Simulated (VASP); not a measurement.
# ZnS (F-43m) in VASP: notebook

The runs below take ZnS through single point, relaxation of cell and atoms, with PBE.

Everything below comes from runs of VASP 6.6.1. Logs are shortened: lines on timing, memory, paths and dates and some standing lists are left out, and cuts for length are marked.

### 1 The cell of the first run

It takes space group F-43m (No. 216, cubic). Conventional cell: a = 5.443 Å, b = 5.443 Å, c = 5.443 Å, α = 90.00°, β = 90.00°, γ = 90.00°. Zn (site symmetry -43m) has 4 S at 2.36 Å within 3.1 Å. S (site symmetry -43m) has 4 Zn at 2.36 Å within 3.1 Å.

### 2 Single point, PBE

Contents of INCAR:

```
PREC = Accurate
ENCUT = 500
EDIFF = 1E-6
ISMEAR = 0
SIGMA = 0.02
LREAL = False
LASPH = True
NELM = 120
ALGO = Normal
ISIF = 2
LWAVE = False
LCHARG = False
GGA = PE
NBANDS = 16
GGA_COMPAT = False
```

Contents of KPOINTS:

```
regular mesh
0
Gamma
  8 8 8
```

Contents of POSCAR:

```
ZnS
1.0
    0.0000000000      2.7215821889      2.7215821889
    2.7215821889      0.0000000000      2.7215821889
    2.7215821889      2.7215821889      0.0000000000
Zn S
1 1
Direct
    0.0000000000      0.0000000000      0.0000000000
    0.2500000000      0.2500000000      0.2500000000
```

Potentials or basis: VASP PAW PBE potentials, release 64 (Zn, S).

Run with:

```
$ cat potpaw_PBE.64/Zn/POTCAR potpaw_PBE.64/S/POTCAR > POTCAR
$ mpirun -np 1 vasp_std > vasp.out
```

OUTCAR:

```text
PREC = Accurate
   ENCUT = 500
   EDIFF = 1E-6
   ISMEAR = 0
   LREAL = False
   LASPH = True
   NELM = 120
   ISIF = 2
   GGA = PE

 ion  position               nearest neighbor table
   1  0.000  0.000  0.000-   2 2.36   2 2.36   2 2.36   2 2.36
   2  0.250  0.250  0.250-   1 2.36   1 2.36   1 2.36   1 2.36

  LATTYP: Found a face centered cubic cell.
 ALAT       =     5.4431643778

  Lattice vectors:

 A1 = (   0.0000000000,   2.7215821889,   2.7215821889)
 A2 = (   2.7215821889,   0.0000000000,   2.7215821889)
 A3 = (   2.7215821889,   2.7215821889,   0.0000000000)

Analysis of symmetry for initial positions (statically):
=====================================================================
 Subroutine PRICEL returns:
 Original cell was already a primitive cell.

 Routine SETGRP: Setting up the symmetry group for a
 face centered cubic supercell.

 Subroutine GETGRP returns: Found 24 space group operations
 (whereof 24 operations were pure point group operations)
 out of a pool of 48 trial point group operations.

The static configuration has the point symmetry T_d .

Analysis of symmetry for dynamics (positions and initial velocities):
=====================================================================
 Subroutine PRICEL returns:
 Original cell was already a primitive cell.

 Routine SETGRP: Setting up the symmetry group for a
 face centered cubic supercell.

 Subroutine GETGRP returns: Found 24 space group operations
 (whereof 24 operations were pure point group operations)
 out of a pool of 48 trial point group operations.

The dynamic configuration has the point symmetry T_d .

 Subroutine INISYM returns: Found 24 space group operations
 (whereof 24 operations are pure point group operations),
 and found     1 'primitive' translations

----------------------------------------------------------------------------------------

                                     Primitive cell

  volume of cell :      40.3176

  direct lattice vectors                    reciprocal lattice vectors
     0.000000000  2.721582189  2.721582189    -0.183716664  0.183716664  0.183716664
     2.721582189  0.000000000  2.721582189     0.183716664 -0.183716664  0.183716664
     2.721582189  2.721582189  0.000000000     0.183716664  0.183716664 -0.183716664

  length of vectors
     3.848898443  3.848898443  3.848898443     0.318206596  0.318206596  0.318206596

  position of ions in fractional coordinates (direct lattice)
     0.000000000  0.000000000  0.000000000
     0.250000000  0.250000000  0.250000000

  ion indices of the primitive-cell ions
   primitive index   ion index
                 1           1
                 2           2

----------------------------------------------------------------------------------------

 KPOINTS: regular mesh

Automatic generation of k-mesh.
 Grid dimensions read from file:
 generate k-points for:    8    8    8

 Generating k-lattice:

  Cartesian coordinates                     Fractional coordinates (reciprocal lattice)
    -0.022964583  0.022964583  0.022964583     0.125000000  0.000000000  0.000000000
     0.022964583 -0.022964583  0.022964583     0.000000000  0.125000000  0.000000000
     0.022964583  0.022964583 -0.022964583     0.000000000  0.000000000  0.125000000

  Length of vectors
     0.039775824  0.039775824  0.039775824

  Shift w.r.t. Gamma in fractional coordinates (k-lattice)
     0.000000000  0.000000000  0.000000000

 Subroutine IBZKPT returns following result:
 ===========================================

 Found     29 irreducible k-points:

 Following reciprocal coordinates:
            Coordinates               Weight
  0.000000  0.000000  0.000000      1.000000
  0.125000  0.000000  0.000000      8.000000
  0.250000  0.000000  0.000000      8.000000
  0.375000  0.000000  0.000000      8.000000
  0.500000  0.000000  0.000000      4.000000
  0.125000  0.125000  0.000000      6.000000
[... 16 lines left out ...]
  0.500000  0.250000  0.125000     48.000000
 -0.375000  0.250000  0.125000     24.000000
 [... further k-points ...]
   k-points           NKPTS =     29   k-points in BZ     NKDIM =     29   number of bands    NBANDS=     16
   number of dos      NEDOS =    301   number of ions     NIONS =      2
   total plane-waves  NPLWV =  21952
   dimension x,y,z NGX =    28 NGY =   28 NGZ =   28
   dimension x,y,z NGXF=    56 NGYF=   56 NGZF=   56
   ions per type =               1   1
   NGX,Y,Z   is equivalent  to a cutoff of  12.09, 12.09, 12.09 a.u.
   NGXF,Y,Z  is equivalent  to a cutoff of  24.19, 24.19, 24.19 a.u.
 SYSTEM =  unknown system
   PREC   = accura    normal or accurate (medium, high low for compatibility)
   ISTART =      0    job   : 0-new  1-cont  2-samecut
   ICHARG =      2    charge: 1-file 2-atom 10-const
   ISPIN  =      1    spin polarized calculation?
   LNONCOLLINEAR =      F non collinear calculations
   LSORBIT =      F    spin-orbit coupling
   LASPH  =      T    aspherical Exc in radial PAW
   ENCUT  =  500.0 eV  36.75 Ry    6.06 a.u.   7.02  7.02  7.02*2*pi/ulx,y,z
   NELM   =    120;   NELMIN=  2; NELMDL= -5     # of ELM steps
   EDIFF  = 0.1E-05   stopping-criterion for ELM
   LREAL  =      F    real-space projection
[... 7 lines left out ...]
   TEBEG  =    0.0;   TEEND  =   0.0 temperature during run
   PSTRESS=    0.0 pullay stress
   NELECT =      18.0000    total number of electrons
   NUPDOWN=      -1.0000    fix difference up-down
   EMIN   =  10.00;   EMAX   =-10.00  energy-range for DOS
   EFERMI =   0.00;   METHOD = LEGACY
   ISMEAR =     0;   SIGMA  =   0.02  broadening in eV -4-tet -1-fermi 0-gaus
   EFERMI_NEDOS =   21; number of points for ismear=-14 and -15
   IALGO  =     38    algorithm
   IMIX   =      4    mixing-type and parameters
     AMIX     =   0.40;   BMIX     =  1.00
     AMIX_MAG =   1.60;   BMIX_MAG =  1.00
  volume/ion in A,a.u.               =      20.16       136.04
  Fermi-wavevector in a.u.,A,eV,Ry     =   1.251222  2.364466 21.300674  1.565555
  Thomas-Fermi vector in A             =   2.385179
   LORBIT       =      0    0 simple, 1 ext, 2 COOP (PROOUT), +10 PAW based schemes
   GGA     = PE    functional components
   LHFCALC =     F    Hartree Fock is set to
   AEXX    =    0.0000 exact exchange contribution
   IVDW    =     0    specifies the selected vdW correction
   LEPSILON=     F    determine dielectric tensor
   LRPA    =     F    only Hartree local field effects (RPA)
 non-spin polarized calculation
 Gauss-broadening in eV      SIGMA  =   0.02
  energy-cutoff  :      500.00
  volume of cell :       40.32
 maximum number of plane-waves:      1036
   NGX = 13   NGY = 13   NGZ = 13

 number of electron      17.9999988 magnetization

 Free energy of the ion-electron system (eV)
  ---------------------------------------------------
  ext. energy  EPLUGINS =         0.00000000
  ---------------------------------------------------
  free energy    TOTEN  =        -6.85210763 eV

  energy without entropy =       -6.85210763  energy(sigma->0) =       -6.85210763

 E-fermi :   2.0313     XC(G=0):  -9.5286

 val. band max:        1.9078179793   @ k =   0.0000   0.0000   0.0000
 cond. band min:       3.9270606752   @ k =   0.0000   0.0000   0.0000
 fundamental gap:      2.0192426959
 Fermi energy:         2.0312937895

 k-point     1 :       0.0000    0.0000    0.0000
  band No.  band energies     occupation
      1     -11.0840      2.00000
      2      -4.3482      2.00000
      3      -4.3482      2.00000
      4      -4.3482      2.00000
      5      -3.8754      2.00000
      6      -3.8754      2.00000
[... 8 lines left out ...]
     15      13.6448      0.00000
     16      13.6566      0.00000

 k-point     2 :       0.1250    0.0000    0.0000
  band No.  band energies     occupation
      1     -10.9717      2.00000
      2      -4.3452      2.00000
      3      -4.3282      2.00000
      4      -4.3282      2.00000
      5      -3.8770      2.00000
      6      -3.8770      2.00000
[... 8 lines left out ...]
     15      13.0619      0.00000
     16      14.4509      0.00000

 k-point     3 :       0.2500    0.0000    0.0000
  band No.  band energies     occupation
      1     -10.6789      2.00000
      2      -4.2940      2.00000
      3      -4.2842      2.00000
      4      -4.2842      2.00000
      5      -3.8739      2.00000
      6      -3.8739      2.00000
[... 8 lines left out ...]
     15      12.8626      0.00000
     16      14.0531      0.00000

 k-point     4 :       0.3750    0.0000    0.0000
  band No.  band energies     occupation
      1     -10.3477      2.00000
      2      -4.2493      2.00000
      3      -4.2493      2.00000
      4      -4.0767      2.00000
      5      -3.8580      2.00000
      6      -3.8580      2.00000
[... 8 lines left out ...]
     15      13.9453      0.00000
     16      13.9453      0.00000

 k-point     5 :       0.5000    0.0000    0.0000
  band No.  band energies     occupation
      1     -10.1962      2.00000
      2      -4.2383      2.00000
      3      -4.2383      2.00000
      4      -3.8468      2.00000
      5      -3.8468      2.00000
      6      -3.6799      2.00000
[... 8 lines left out ...]
     15      15.2590      0.00000
     16      15.2590      0.00000

 k-point     6 :       0.1250    0.1250    0.0000
  band No.  band energies     occupation
      1     -10.9342      2.00000
      2      -4.3649      2.00000
      3      -4.3108      2.00000
      4      -4.3108      2.00000
      5      -3.8909      2.00000
      6      -3.8650      2.00000
[... 8 lines left out ...]
     15      13.8450      0.00000
     16      14.9383      0.00000

 k-point     7 :       0.2500    0.1250    0.0000
  band No.  band energies     occupation
      1     -10.7008      2.00000
      2      -4.3526      2.00000
      3      -4.2642      2.00000
      4      -4.2625      2.00000
      5      -3.8980      2.00000
      6      -3.8554      2.00000
[... 8 lines left out ...]
     15      13.8250      0.00000
     16      15.4990      0.00000

 k-point     8 :       0.3750    0.1250    0.0000
  band No.  band energies     occupation
      1     -10.3776      2.00000
      2      -4.2758      2.00000
      3      -4.2228      2.00000
      4      -4.1577      2.00000
      5      -3.8730      2.00000
      6      -3.8442      2.00000
[... 8 lines left out ...]
     15      14.5651      0.00000
     16      14.9105      0.00000

 k-point     9 :       0.5000    0.1250    0.0000
  band No.  band energies     occupation
      1     -10.1578      2.00000
      2      -4.2394      2.00000
      3      -4.2083      2.00000
      4      -3.9204      2.00000
      5      -3.8440      2.00000
      6      -3.7155      2.00000
[... 8 lines left out ...]
     15      15.2775      0.00000
     16      15.3045      0.00000
[... 172 lines left out ...]
 k-point    19 :       0.5000    0.3750    0.0000
  band No.  band energies     occupation
      1      -9.9475      2.00000
      2      -4.3221      2.00000
      3      -4.0540      2.00000
      4      -4.0349      2.00000
      5      -3.8165      2.00000
      6      -3.6876      2.00000
[... 8 lines left out ...]
     15      15.5502      0.00000
     16      16.6113      0.00000

 k-point    20 :      -0.3750    0.3750    0.0000
  band No.  band energies     occupation
      1      -9.9206      2.00000
      2      -4.2600      2.00000
      3      -4.0798      2.00000
      4      -3.9730      2.00000
      5      -3.8421      2.00000
      6      -3.5459      2.00000
[... 8 lines left out ...]
     15      14.3382      0.00000
     16      17.5427      0.00000

 k-point    21 :       0.5000    0.5000    0.0000
  band No.  band energies     occupation
      1      -9.8980      2.00000
      2      -4.3562      2.00000
      3      -4.0224      2.00000
      4      -4.0224      2.00000
      5      -3.8044      2.00000
      6      -3.6669      2.00000
[... 8 lines left out ...]
     15      15.5930      0.00000
     16      16.3747      0.00000

 k-point    22 :       0.3750    0.2500    0.1250
  band No.  band energies     occupation
      1     -10.4498      2.00000
      2      -4.3175      2.00000
      3      -4.2211      2.00000
      4      -4.1938      2.00000
      5      -3.8958      2.00000
      6      -3.8394      2.00000
[... 8 lines left out ...]
     15      14.6334      0.00000
     16      16.8548      0.00000

 k-point    23 :       0.5000    0.2500    0.1250
  band No.  band energies     occupation
      1     -10.1735      2.00000
      2      -4.2378      2.00000
      3      -4.1912      2.00000
      4      -4.0479      2.00000
      5      -3.8578      2.00000
      6      -3.8031      2.00000
[... 8 lines left out ...]
     15      15.5604      0.00000
     16      16.1430      0.00000

 k-point    24 :      -0.3750    0.2500    0.1250
  band No.  band energies     occupation
      1     -10.0501      2.00000
      2      -4.2240      2.00000
      3      -4.1713      2.00000
      4      -3.9230      2.00000
      5      -3.8631      2.00000
      6      -3.6167      2.00000
[... 8 lines left out ...]
     15      15.2892      0.00000
     16      16.0681      0.00000

 [... further k-points ...]

------------------------ aborting loop because EDIFF is reached ----------------------------------------

  FORCE on cell =-STRESS in cart. coord.  units (eV):
  Direction    XX          YY          ZZ          XY          YZ          ZX
  --------------------------------------------------------------------------------------
  -------------------------------------------------------------------------------------
  Total        0.0390329      0.0390329      0.0390329      0.0000000      0.0000000     -0.0000000
  in kB        1.5511241      1.5511241      1.5511241      0.0000000      0.0000000     -0.0000000
  external PRESSURE =       1.5511241 kB  Pullay stress =       0.0000000 kB

 VOLUME and BASIS-vectors are now :
 -----------------------------------------------------------------------------
  energy-cutoff  :      500.00
  volume of cell :       40.32
      direct lattice vectors                 reciprocal lattice vectors
     0.000000000  2.721582189  2.721582189    -0.183716664  0.183716664  0.183716664
     2.721582189  0.000000000  2.721582189     0.183716664 -0.183716664  0.183716664
     2.721582189  2.721582189  0.000000000     0.183716664  0.183716664 -0.183716664

 POSITION                                       TOTAL-FORCE (eV/Angst)
 -----------------------------------------------------------------------------------
      0.00000      0.00000      0.00000         0.000000      0.000000     -0.000000
      1.36079      1.36079      1.36079        -0.000000     -0.000000      0.000000
 -----------------------------------------------------------------------------------
    total drift:                                0.000000      0.000000      0.000000

  FREE ENERGIE OF THE ION-ELECTRON SYSTEM (eV)
  ---------------------------------------------------
  free  energy   TOTEN  =        -6.8521076266 eV

  energy  without entropy=       -6.8521076266  energy(sigma->0) =       -6.85210763
```

Run time: 26 s. Hardware: 1 thread of Intel Xeon 8481C, shared host; peak memory 0.16 GiB.

What came out:

```yaml
Free_energy: -6.8521 eV
Pressure: 0.2 GPa
Band_gap_on_the_k_mesh: 2.02 eV
```

Levels at points of the mesh, in eV from the valence-band top:
```csv
k point,band 5,band 6,band 7,band 8,band 9,band 10,band 11,band 12,band 13,band 14
"(0.00, 0.00, 0.00)",-5.78,-5.78,0.00,0.00,0.00,2.02,6.41,6.41,6.41,11.74
"(0.50, 0.00, 0.00)",-5.75,-5.59,-5.15,-0.83,-0.83,3.27,6.94,6.94,8.79,12.07
"(0.50, 0.50, 0.00)",-5.71,-5.57,-4.47,-2.14,-2.14,3.45,4.07,10.83,11.82,11.82
```

### 3 Relaxation of cell and atoms, PBE

This run uses another cell than the first one, of 19.79 Å³/atom.

Contents of INCAR:

```
PREC = Accurate
ENCUT = 500
EDIFF = 1E-7
ISMEAR = 0
SIGMA = 0.02
LREAL = False
LASPH = True
NELM = 120
ALGO = Normal
ISIF = 3
LWAVE = False
LCHARG = False
GGA = PE
IBRION = 2
NSW = 100
EDIFFG = -0.002
GGA_COMPAT = False
NELMIN = 4
```

Contents of KPOINTS:

```
regular mesh
0
Gamma
  10 10 10
```

Contents of POSCAR:

```
ZnS
1.0
    0.0000000000      2.7050000000      2.7050000000
    2.7050000000      0.0000000000      2.7050000000
    2.7050000000      2.7050000000      0.0000000000
Zn S
1 1
Direct
    0.0000000000      0.0000000000      0.0000000000
    0.2500000000      0.2500000000      0.2500000000
```

Potentials or basis: VASP PAW PBE potentials, release 64 (Zn, S).

Run with:

```
$ cat potpaw_PBE.64/Zn/POTCAR potpaw_PBE.64/S/POTCAR > POTCAR
$ mpirun -np 1 vasp_std > vasp.out
```

It took 42 s on 1 thread of Intel Xeon (Emerald Rapids), shared host; peak memory 0.17 GiB.

Results (log left out):

```
Free energy                           : -6.8522 eV
Relaxed volume                        : 20.20 Å³/atom
Relaxed cell                          : a = 3.852 Å, b = 3.852 Å, c = 3.852 Å, α = 60.00°, β = 60.00°, γ = 60.00°
Space group after relaxing (to 0.1 Å) : F-43m (No. 216)
Energy gained by relaxing             : 1.9 meV/atom
Ionic steps                           : 3
Pressure after relaxing               : 0.0 GPa
Band gap on the k mesh                : 2.01 eV
```

The path:
```csv
step,energy change (eV),largest force (eV/Å),pressure (GPa),volume (Å³)
1,0.0000,0.0000,1.49,39.59
2,-0.0034,0.0000,-0.42,40.65
3,-0.0037,0.0000,0.00,40.40
```

Final structure:
```
CELL_PARAMETERS angstrom
0.00000 2.72345 2.72345
2.72345 0.00000 2.72345
2.72345 2.72345 0.00000
ATOMIC_POSITIONS crystal
Zn 0.00000 0.00000 0.00000
S 0.25000 0.25000 0.25000
```

Levels at points of the mesh, in eV from the valence-band top:
| k point | band 7 | band 8 | band 9 | band 10 | band 11 | band 12 |
| --- | --- | --- | --- | --- | --- | --- |
| (0.00, 0.00, 0.00) | 0.00 | 0.00 | 0.00 | 2.01 | 6.41 | 6.41 |
| (0.50, 0.00, 0.00) | -5.14 | -0.83 | -0.83 | 3.26 | 6.94 | 6.94 |
| (0.50, 0.50, 0.00) | -4.47 | -2.13 | -2.13 | 3.46 | 4.07 | 10.81 |

### 4 Single point, PBE

Contents of INCAR:

```
  PREC = Accurate
  ENCUT = 500
  EDIFF = 1E-6
  ISMEAR = 0
  SIGMA = 0.02
  LREAL = F
  LASPH = T
  NELM = 120
  ALGO = Normal
  ISIF = 2
  LWAVE = F
  LCHARG = F
  GGA = PE
  NBANDS = 16
  GGA_COMPAT = F
```

Contents of KPOINTS:

```
Automatic mesh
0
Gamma
  10 10 10
```

Contents of POSCAR:

```
ZnS
1.0
    0.0000000000      2.7215821889      2.7215821889
    2.7215821889      0.0000000000      2.7215821889
    2.7215821889      2.7215821889      0.0000000000
Zn S
1 1
Direct
    0.0000000000      0.0000000000      0.0000000000
    0.2500000000      0.2500000000      0.2500000000
```

Run with:

```
$ cat potpaw_PBE.64/Zn/POTCAR potpaw_PBE.64/S/POTCAR > POTCAR
$ mpirun -np 1 vasp_std > vasp.out
```

Run time: 23 s. Hardware: 1 thread of Intel Xeon 8481C, shared host; peak memory 0.17 GiB.

It converged, with:

| Quantity | Value |
| --- | --- |
| Free energy | -6.8523 eV |
| Pressure | 0.2 GPa |
| Band gap on the k mesh | 2.02 eV |

Levels at points of the mesh, in eV from the valence-band top:
| k point | band 6 | band 7 | band 8 | band 9 | band 10 | band 11 | band 12 | band 13 |
| --- | --- | --- | --- | --- | --- | --- | --- | --- |
| (0.00, 0.00, 0.00) | -5.78 | 0.00 | 0.00 | 0.00 | 2.02 | 6.41 | 6.41 | 6.41 |
| (0.50, 0.00, 0.00) | -5.59 | -5.15 | -0.83 | -0.83 | 3.27 | 6.94 | 6.94 | 8.79 |
| (0.50, 0.50, 0.00) | -5.57 | -4.47 | -2.14 | -2.14 | 3.45 | 4.07 | 10.83 | 11.82 |

### 5 Overview

| task | cell | k mesh | gap on the mesh (eV) | pressure (GPa) |
| --- | --- | --- | --- | --- |
| single point | a = 3.849 Å, angles 60.0°, 2 atoms | 8 × 8 × 8 | 2.02 | 0.2 |
| relaxation of cell and atoms | relaxed from a = 3.825 Å, angles 60.0°, 2 atoms | 10 × 10 × 10 | 2.01 | 0.0 |
| single point | a = 3.849 Å, angles 60.0°, 2 atoms | 10 × 10 × 10 | 2.02 | 0.2 |

Alike in all rows: level PBE; potentials or basis VASP PAW PBE potentials, release 64 (Zn, S); no spin polarisation; cutoff (eV) 500; smearing gaussian 0.02 eV.

Total energies depend on the potentials used, so only differences within one code and one set of settings carry meaning.
